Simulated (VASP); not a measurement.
# Sb (Fd-3m) in VASP: settings compared

Sb is run at these levels: PBE, LDA, PBEsol; tasks: single point.

Program: VASP 6.6.1. These are calculated values, not measurements. Logs are shortened: lines on timing, memory, paths and dates and some standing lists are left out, and cuts for length are marked.

## (1) The cell of the first run

Symmetry: Fd-3m, No. 227, cubic system. Conventional cell: a = 6.989 Å, b = 6.989 Å, c = 6.989 Å, α = 90.00°, β = 90.00°, γ = 90.00°. Within 4.0 Å of Sb (site symmetry -43m) lie 4 Sb at 3.03 Å.

This isn't the form of Sb at room conditions, which is rhombohedral.

## (2) Single point, PBE

The input, INCAR:

```
  PREC = Accurate
  ENCUT = 520
  EDIFF = 1E-6
  ISMEAR = -1
  SIGMA = 0.05
  LREAL = False
  LASPH = True
  NELM = 80
  ALGO = Normal
  ISIF = 2
  LWAVE = False
  LCHARG = False
  GGA = PE
  NBANDS = 12
```

The input, KPOINTS:

```
regular mesh
0
Gamma
  10 10 10
```

The input, POSCAR:

```
Sb
1.0
    0.0000000000      3.4945307669      3.4945307669
    3.4945307669      0.0000000000      3.4945307669
    3.4945307669      3.4945307669      0.0000000000
Sb
2
Direct
    0.0000000000      0.0000000000      0.0000000000
    0.2500000000      0.2500000000      0.2500000000
```

Potentials or basis: VASP PAW PBE potentials, release 64 (Sb).

Run with:

```
cat potpaw_PBE.64/Sb/POTCAR > POTCAR
mpirun -np 1 vasp_std > vasp.out
```

OUTCAR:

```text
PREC = Accurate
   ENCUT = 520
   EDIFF = 1E-6
   ISMEAR = -1
   LREAL = False
   LASPH = True
   NELM = 80
   ISIF = 2
   GGA = PE

 ion  position               nearest neighbor table
   1  0.000  0.000  0.000-   2 3.03   2 3.03   2 3.03   2 3.03
   2  0.250  0.250  0.250-   1 3.03   1 3.03   1 3.03   1 3.03

  LATTYP: Found a face centered cubic cell.
 ALAT       =     6.9890615338

  Lattice vectors:

 A1 = (   0.0000000000,   3.4945307669,   3.4945307669)
 A2 = (   3.4945307669,   0.0000000000,   3.4945307669)
 A3 = (   3.4945307669,   3.4945307669,   0.0000000000)

Analysis of symmetry for initial positions (statically):
=====================================================================
 Subroutine PRICEL returns:
 Original cell was already a primitive cell.

 Routine SETGRP: Setting up the symmetry group for a
 face centered cubic supercell.

 Subroutine GETGRP returns: Found 48 space group operations
 (whereof 24 operations were pure point group operations)
 out of a pool of 48 trial point group operations.

The static configuration has the point symmetry T_d .
 The point group associated with its full space group is O_h .

Analysis of symmetry for dynamics (positions and initial velocities):
=====================================================================
 Subroutine PRICEL returns:
 Original cell was already a primitive cell.

 Routine SETGRP: Setting up the symmetry group for a
 face centered cubic supercell.

 Subroutine GETGRP returns: Found 48 space group operations
 (whereof 24 operations were pure point group operations)
 out of a pool of 48 trial point group operations.

The dynamic configuration has the point symmetry T_d .
 The point group associated with its full space group is O_h .

 Subroutine INISYM returns: Found 48 space group operations
 (whereof 24 operations are pure point group operations),
 and found     1 'primitive' translations

----------------------------------------------------------------------------------------

                                     Primitive cell

  volume of cell :      85.3486

  direct lattice vectors                    reciprocal lattice vectors
     0.000000000  3.494530767  3.494530767    -0.143080726  0.143080726  0.143080726
     3.494530767  0.000000000  3.494530767     0.143080726 -0.143080726  0.143080726
     3.494530767  3.494530767  0.000000000     0.143080726  0.143080726 -0.143080726

  length of vectors
     4.942012805  4.942012805  4.942012805     0.247823087  0.247823087  0.247823087

  position of ions in fractional coordinates (direct lattice)
     0.000000000  0.000000000  0.000000000
     0.250000000  0.250000000  0.250000000

  ion indices of the primitive-cell ions
   primitive index   ion index
                 1           1
                 2           2

----------------------------------------------------------------------------------------

 KPOINTS: regular mesh

Automatic generation of k-mesh.
 Grid dimensions read from file:
 generate k-points for:   10   10   10

 Generating k-lattice:

  Cartesian coordinates                     Fractional coordinates (reciprocal lattice)
    -0.014308073  0.014308073  0.014308073     0.100000000  0.000000000  0.000000000
     0.014308073 -0.014308073  0.014308073     0.000000000  0.100000000  0.000000000
     0.014308073  0.014308073 -0.014308073     0.000000000  0.000000000  0.100000000

  Length of vectors
     0.024782309  0.024782309  0.024782309

  Shift w.r.t. Gamma in fractional coordinates (k-lattice)
     0.000000000  0.000000000  0.000000000

 Subroutine IBZKPT returns following result:
 ===========================================

 Found     47 irreducible k-points:

 Following reciprocal coordinates:
            Coordinates               Weight
  0.000000  0.000000  0.000000      1.000000
  0.100000  0.000000  0.000000      8.000000
  0.200000  0.000000  0.000000      8.000000
  0.300000  0.000000  0.000000      8.000000
  0.400000  0.000000  0.000000      8.000000
  0.500000  0.000000  0.000000      4.000000
[... 16 lines left out ...]
  0.300000  0.300000  0.000000      6.000000
  0.400000  0.300000  0.000000     24.000000
 [... further k-points ...]
   k-points           NKPTS =     47   k-points in BZ     NKDIM =     47   number of bands    NBANDS=     12
   number of dos      NEDOS =    301   number of ions     NIONS =      2
   total plane-waves  NPLWV =  64000
   dimension x,y,z NGX =    40 NGY =   40 NGZ =   40
   dimension x,y,z NGXF=    80 NGYF=   80 NGZF=   80
   ions per type =               2
   NGX,Y,Z   is equivalent  to a cutoff of  13.46, 13.46, 13.46 a.u.
   NGXF,Y,Z  is equivalent  to a cutoff of  26.91, 26.91, 26.91 a.u.
 SYSTEM =  unknown system
   PREC   = accura    normal or accurate (medium, high low for compatibility)
   ISTART =      0    job   : 0-new  1-cont  2-samecut
   ICHARG =      2    charge: 1-file 2-atom 10-const
   ISPIN  =      1    spin polarized calculation?
   LNONCOLLINEAR =      F non collinear calculations
   LSORBIT =      F    spin-orbit coupling
   LASPH  =      T    aspherical Exc in radial PAW
   ENCUT  =  520.0 eV  38.22 Ry    6.18 a.u.   9.19  9.19  9.19*2*pi/ulx,y,z
   NELM   =     80;   NELMIN=  2; NELMDL= -5     # of ELM steps
   EDIFF  = 0.1E-05   stopping-criterion for ELM
   LREAL  =      F    real-space projection
   EDIFFG = 0.1E-04   stopping-criterion for IOM
   NSW    =      0    number of steps for IOM
   IBRION =     -1    ionic relax: 0-MD 1-quasi-New 2-CG
   NFREE  =      0    steps in history (QN), initial steepest desc. (CG)
   ISIF   =      2    stress and relaxation
   ISYM   =      2    0-nonsym 1-usesym 2-fastsym
   POTIM  = 0.5000    time-step for ionic-motion
   TEBEG  =    0.0;   TEEND  =   0.0 temperature during run
   PSTRESS=    0.0 pullay stress
   NELECT =      10.0000    total number of electrons
   NUPDOWN=      -1.0000    fix difference up-down
   EMIN   =  10.00;   EMAX   =-10.00  energy-range for DOS
   EFERMI =   0.00;   METHOD = LEGACY
   ISMEAR =    -1;   SIGMA  =   0.05  broadening in eV -4-tet -1-fermi 0-gaus
   EFERMI_NEDOS =   21; number of points for ismear=-14 and -15
   IALGO  =     38    algorithm
   IMIX   =      4    mixing-type and parameters
     AMIX     =   0.40;   BMIX     =  1.00
     AMIX_MAG =   1.60;   BMIX_MAG =  1.00
  volume/ion in A,a.u.               =      42.67       287.98
  Fermi-wavevector in a.u.,A,eV,Ry     =   0.801080  1.513822  8.731258  0.641729
  Thomas-Fermi vector in A             =   1.908499
   LORBIT       =      0    0 simple, 1 ext, 2 COOP (PROOUT), +10 PAW based schemes
   GGA     = PE    functional components
   LHFCALC =     F    Hartree Fock is set to
   AEXX    =    0.0000 exact exchange contribution
   IVDW    =     0    specifies the selected vdW correction
   LEPSILON=     F    determine dielectric tensor
   LRPA    =     F    only Hartree local field effects (RPA)
 non-spin polarized calculation
  energy-cutoff  :      520.00
  volume of cell :       85.35
 maximum number of plane-waves:      2332
 NGX is ok and might be reduce to    40
   NGX = 19   NGY = 19   NGZ = 19

 number of electron      10.0000000 magnetization

 number of electron       9.9999999 magnetization

 Free energy of the ion-electron system (eV)
  ---------------------------------------------------
  ext. energy  EPLUGINS =         0.00000000
  ---------------------------------------------------
  free energy    TOTEN  =        -7.66449343 eV

  energy without entropy =       -7.65117978  energy(sigma->0) =       -7.65783661

 E-fermi :   3.8166     XC(G=0):  -7.8599

 val. band max:        3.7997348576   @ k =   0.2000   0.2000   0.0000
 cond. band min:       3.8944405617   @ k =   0.3000   0.2000   0.0000
 fundamental gap:      0.0947057042
 Fermi energy:         3.8166434658

 k-point     1 :       0.0000    0.0000    0.0000
  band No.  band energies     occupation
      1      -7.5585      2.00000
      2      -1.5139      2.00000
      3       2.1157      2.00000
      4       2.1157      2.00000
      5       2.1157      2.00000
      6       4.3975      0.00002
      7       4.3975      0.00002
      8       4.3975      0.00002
      9       7.8266      0.00000
     10      10.2139      0.00000
     11      10.2139      0.00000
     12      11.4086      0.00000

 k-point     2 :       0.1000    0.0000    0.0000
  band No.  band energies     occupation
      1      -7.4906      2.00000
      2      -1.7998      2.00000
      3       2.0096      2.00000
      4       2.0096      2.00000
      5       2.1291      2.00000
      6       4.5520      0.00000
      7       4.5520      0.00000
      8       4.5742      0.00000
      9       8.1652      0.00000
     10       9.8999      0.00000
     11       9.8999      0.00000
     12      11.1392      0.00000

 k-point     3 :       0.2000    0.0000    0.0000
  band No.  band energies     occupation
      1      -7.2936      2.00000
      2      -2.4709      2.00000
      3       1.7810      2.00000
      4       1.7810      2.00000
      5       2.0424      2.00000
      6       4.8911      0.00000
      7       4.8911      0.00000
      8       5.1882      0.00000
      9       8.8798      0.00000
     10       9.6111      0.00000
     11       9.6111      0.00000
     12      10.8716      0.00000
[... 286 lines left out ...]
 k-point    23 :       0.3000    0.3000    0.0000
  band No.  band energies     occupation
      1      -6.7544      2.00000
      2      -3.6388      2.00000
      3       0.8998      2.00000
      4       0.8998      2.00000
      5       3.4941      1.99685
      6       3.5485      1.99067
      7       6.6523      0.00000
      8       6.6523      0.00000
      9       8.2962      0.00000
     10      10.6090      0.00000
     11      11.1366      0.00000
     12      13.2649      0.00000

 k-point    24 :       0.4000    0.3000    0.0000
  band No.  band energies     occupation
      1      -6.4464      2.00000
      2      -4.1491      2.00000
      3       0.6113      2.00000
      4       0.7678      2.00000
      5       3.4847      1.99739
      6       3.7926      1.23589
      7       6.9038      0.00000
      8       7.0112      0.00000
      9       8.8415      0.00000
     10      10.7513      0.00000
     11      11.4631      0.00000
     12      12.7924      0.00000

 [... further k-points ...]
[... 5 lines left out ...]
  --------------------------------------------------------------------------------------
  -------------------------------------------------------------------------------------
  Total        0.0119386      0.0119386      0.0119386      0.0000000      0.0000000      0.0000000
  in kB        0.2241139      0.2241139      0.2241139      0.0000000      0.0000000      0.0000000
  external PRESSURE =       0.2241139 kB  Pullay stress =       0.0000000 kB

 VOLUME and BASIS-vectors are now :
 -----------------------------------------------------------------------------
  energy-cutoff  :      520.00
  volume of cell :       85.35
      direct lattice vectors                 reciprocal lattice vectors
     0.000000000  3.494530767  3.494530767    -0.143080726  0.143080726  0.143080726
     3.494530767  0.000000000  3.494530767     0.143080726 -0.143080726  0.143080726
     3.494530767  3.494530767  0.000000000     0.143080726  0.143080726 -0.143080726

 POSITION                                       TOTAL-FORCE (eV/Angst)
 -----------------------------------------------------------------------------------
      0.00000      0.00000      0.00000         0.000000      0.000000      0.000000
      1.74727      1.74727      1.74727        -0.000000     -0.000000     -0.000000
 -----------------------------------------------------------------------------------
    total drift:                               -0.000000      0.000000      0.000000

  FREE ENERGIE OF THE ION-ELECTRON SYSTEM (eV)
  ---------------------------------------------------
  free  energy   TOTEN  =        -7.6644934317 eV

  energy  without entropy=       -7.6511797823  energy(sigma->0) =       -7.65783661
```

Run time: 70 s. Hardware: 1 thread of Intel Xeon 8259CL, shared host; peak memory 0.25 GiB.

Results:

```
Free energy            : -7.6645 eV
Pressure               : 0.0 GPa
Band gap on the k mesh : zero (bands 5 and 6 overlap by 1.04 eV)
```

Caveat: spin-orbit coupling is left out, which moves the levels of the heavy elements.

## (3) Single point, LDA

The input, INCAR:

```
  ALGO = Normal
  EDIFF = 1E-6
  ENCUT = 520
  GGA = CA
  ISIF = 2
  ISMEAR = -1
  LASPH = True
  LCHARG = False
  LREAL = False
  LWAVE = False
  NBANDS = 12
  NELM = 60
  PREC = Accurate
  SIGMA = 0.05
```

The input, KPOINTS:

```
k-points
0
Gamma
  10 10 10
```

POSCAR is that of step 2.

Potentials or basis: VASP PAW LDA potentials, release 64 (Sb).

Run with:

```
cat potpaw_LDA.64/Sb/POTCAR > POTCAR
mpirun -np 1 vasp_std > vasp.out
```

It took 60 s on 1 thread of Intel Xeon 8259CL, shared host; peak memory 0.21 GiB.

It converged, with:

* Free energy: -8.7577 eV
* Pressure: -2.3 GPa
* Band gap on the k mesh: zero (bands 5 and 6 overlap by 1.05 eV)

Levels at points of the mesh, in eV from the Fermi level:
| k point | band 1 | band 2 | band 3 | band 4 | band 5 | band 6 | band 7 | band 8 | band 9 | band 10 |
| --- | --- | --- | --- | --- | --- | --- | --- | --- | --- | --- |
| (0.00, 0.00, 0.00) | -11.36 | -5.39 | -1.64 | -1.64 | -1.64 | 0.61 | 0.61 | 0.61 | 3.89 | 6.41 |
| (0.50, 0.00, 0.00) | -10.32 | -7.99 | -2.41 | -2.41 | -2.17 | 1.64 | 1.64 | 3.98 | 5.56 | 6.26 |
| (0.50, 0.50, 0.00) | -9.23 | -9.23 | -3.25 | -3.25 | -0.40 | -0.40 | 4.18 | 4.18 | 6.11 | 6.11 |

Caveat: spin-orbit coupling is left out, which moves the levels of the heavy elements.

## (4) Single point, PBEsol

The input, INCAR:

```
SYSTEM = Sb
PREC = Accurate
ENCUT = 520
EDIFF = 1E-6
ISMEAR = -1
SIGMA = 0.05
LREAL = .FALSE.
LASPH = .TRUE.
NELM = 60
ALGO = Normal
ISIF = 2
LWAVE = .FALSE.
LCHARG = .TRUE.
GGA = PS
LELF = .TRUE.
LVHAR = .TRUE.
NBANDS = 12
```

The input, KPOINTS:

```
Automatic mesh
0
G
  10 10 10
  0 0 0
```

POSCAR is that of step 3.

Potentials or basis: VASP PAW PBE potentials, release 64 (Sb).

Run with:

```
cat potpaw_PBE.64/Sb/POTCAR > POTCAR
mpirun -np 1 vasp_std > vasp.out
```

Wall time 71 s (1 thread of Intel Xeon 8259CL, shared host); peak memory 0.25 GiB.

It converged, with:

| Property | Result |
| --- | --- |
| Free energy | -8.3102 eV |
| Pressure | -1.5 GPa |
| Band gap on the k mesh | zero (bands 5 and 6 overlap by 1.06 eV) |

Levels at points of the mesh, in eV from the Fermi level:
```tsv
k point	band 3	band 4	band 5	band 6	band 7	band 8
(0.00, 0.00, 0.00)	-1.67	-1.67	-1.67	0.60	0.60	0.60
(0.50, 0.00, 0.00)	-2.43	-2.43	-2.17	1.64	1.64	4.02
(0.50, 0.50, 0.00)	-3.27	-3.27	-0.40	-0.40	4.21	4.21
```

Caveat: the PAW data sets were made with another functional, which shifts forces and pressure a little; spin-orbit coupling is left out, which moves the levels of the heavy elements.

## (5) The runs side by side

| level | potentials or basis | gap on the mesh (eV) | pressure (GPa) |
| --- | --- | --- | --- |
| PBE | VASP PAW PBE potentials, release 64 (Sb) | none | 0.0 |
| LDA | VASP PAW LDA potentials, release 64 (Sb) | none | -2.3 |
| PBEsol | VASP PAW PBE potentials, release 64 (Sb) | none | -1.5 |

Alike in all rows: task single point; no spin polarisation; cell a = 4.942 Å, angles 60.0°, 2 atoms; k mesh 10 × 10 × 10; cutoff (eV) 520; smearing fermi-dirac 0.05 eV.

Caveats: spin-orbit coupling is left out, which moves the levels of the heavy elements; the PAW data sets were made with another functional, which shifts forces and pressure a little (at least some runs).

Total energies depend on the potentials used, so only differences within one code and one set of settings carry meaning.

The gap in the log of VASP goes by the Fermi energy; the results here count the filled bands.